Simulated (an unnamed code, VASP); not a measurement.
# BN: VASP beside the unnamed code

File POSCAR:

```
BN
1.0
    0.0000000000      1.8048137558      1.7506693431
    1.8048137558      0.0000000000      1.7506693431
    1.8048137558      1.8048137558      0.0000000000
B N
1 1
Direct
    0.0000000000      0.0000000000      0.0000000000
    0.7500000000      0.7500000000      0.7500000000
```

The input INCAR.step1:

```
PREC = Accurate
ENCUT = 1460
ISMEAR = 0
SIGMA = 0.05
LREAL = False
LASPH = True
NELM = 120
NBANDS = 11
GGA = PE
ALGO = Normal
EDIFF = 1E-5
LWAVE = True
LCHARG = False
GGA_COMPAT = False
```

The input INCAR.step2:

```
PREC = Accurate
ENCUT = 1460
EDIFF = 1E-6
ISMEAR = 0
SIGMA = 0.05
LREAL = False
LASPH = True
NELM = 120
ALGO = Normal
ISIF = 2
LWAVE = False
LCHARG = False
METAGGA = R2SCAN
LMIXTAU = True
NBANDS = 11
ISTART = 1
GGA_COMPAT = False
```

Contents of KPOINTS:

```
regular mesh
0
Gamma
  12 12 12
```

Input for the unnamed code:

```yaml
crystal:
  lattice:
    - [0.0, 1.8048137558, 1.7506693431]
    - [1.8048137558, 0.0, 1.7506693431]
    - [1.8048137558, 1.8048137558, 0.0]
  atoms:
    - { symbol: B, position: [0.0, 0.0, 0.0] }
    - { symbol: "N", position: [0.75, 0.75, 0.75] }
basis:
  ecutwfc: 500
kpoints:
  mp_grid: { grid: [12, 12, 12] }
hamiltonian:
  xc: r2scan
scf:
  occupations: { method: gaussian, width: 0.05 }
output:
  forces: true
  stress: true
  eigenvalues: true
  write_density: true
  write_potential: true
  elf: true
  volumetric_format: npy
```

Change from the starting cell: strain -0.0300 x Voigt [0, 0, 1, 0, 0, 0], atoms carried along.

Alike in both runs: task single point; functional r2SCAN; k mesh 12 × 12 × 12; occupations gaussian, width 0.05 eV; no spin polarisation.

```csv
,VASP,unnamed code
version,VASP 6.6.1,unnamed code
potentials or method,"VASP PAW PBE potentials, release 64 (B_h, N_h)","scalar-relativistic, plane waves, PAW"
plane-wave cutoff (eV),1460,500
valence electrons in the cell,8,8
```

The unnamed code gave:

| Property | Result |
| --- | --- |
| gap on the k mesh at the Fermi level (eV) | 4.48 |
| least direct gap on the mesh (eV) | 9.40 |
| pressure (GPa) | 12.6 |
| traceless stress, the component that is largest in VASP (GPa) | 12.95 |

Task: Which values does VASP return?

Result: gap on the k mesh at the Fermi level (eV): 4.47; least direct gap on the mesh (eV): 9.39; pressure (GPa): 12.1; traceless stress, the component that is largest in VASP (GPa): 12.98.

VASP's potentials were made for PBE, not for r2SCAN.

How long it took:

|  | VASP | unnamed code |
| --- | --- | --- |
| wall time | not given | 2.4 s |
| run on | 1 core | 1 thread |
| processor | Intel Xeon 6975P-C (Granite Rapids) | Intel Xeon 6975P-C (Granite Rapids) |
| launch command | `mpirun -np 1 vasp_std > vasp.out` | `dft run input.yaml --threads 1 --pin off --max-ram 2560MiB --backend cpu --events-out ev --progress --plain --runs-dir out` |

Each time is that of a single run on a host shared with other jobs, which can slow it. A time includes anything else that the run computed. The unnamed code was a development build.
